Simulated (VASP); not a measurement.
Here is a VASP 6.6.1 calculation.

INCAR

```
  PREC = Accurate
  ENCUT = 600
  EDIFF = 1E-6
  ISMEAR = 0
  SIGMA = 0.01
  LREAL = False
  LASPH = True
  NELM = 120
  ALGO = Normal
  ISIF = 2
  LWAVE = False
  LCHARG = False
  GGA = PS
  NBANDS = 11
  GGA_COMPAT = False
```

The input KPOINTS:

```
regular mesh
0
Gamma
  6 6 6
```

POSCAR

```
BeS
1.0
    0.0340842952      2.4166669053      2.4166669053
    2.4166669053      0.0340842952      2.4166669053
    2.4166669053      2.4166669053      0.0340842952
Be S
1 1
Direct
    0.0008609719      0.0008609719      0.0008609719
    0.2491390281      0.2491390281      0.2491390281
```

Potentials or basis: VASP PAW PBE potentials, release 64 (Be, S).

Run with:

```sh
$ cat potpaw_PBE.64/Be/POTCAR potpaw_PBE.64/S/POTCAR > POTCAR
$ mpirun -np 1 vasp_std > vasp.out
```

Problem. Predict the pressure.

Solution. 2.7 GPa.

Problem. Predict the band gap on the k mesh.

Solution. 2.78 eV, indirect (least direct gap 5.26 eV).

Stress tensor (GPa, compression positive):
```
 2.73 -1.24 -1.24
-1.24  2.73 -1.24
-1.24 -1.24  2.73
```

Caveat: the PAW data sets were made with another functional, which shifts forces and pressure a little. Expect the measured gap to be larger: semilocal functionals such as PBEsol lack the derivative discontinuity.

The PBEsol single point behind this (2 atoms in its input) took 10 s of wall time on one MPI rank of Intel Xeon 6975P-C. The host was shared, so the time is rough.
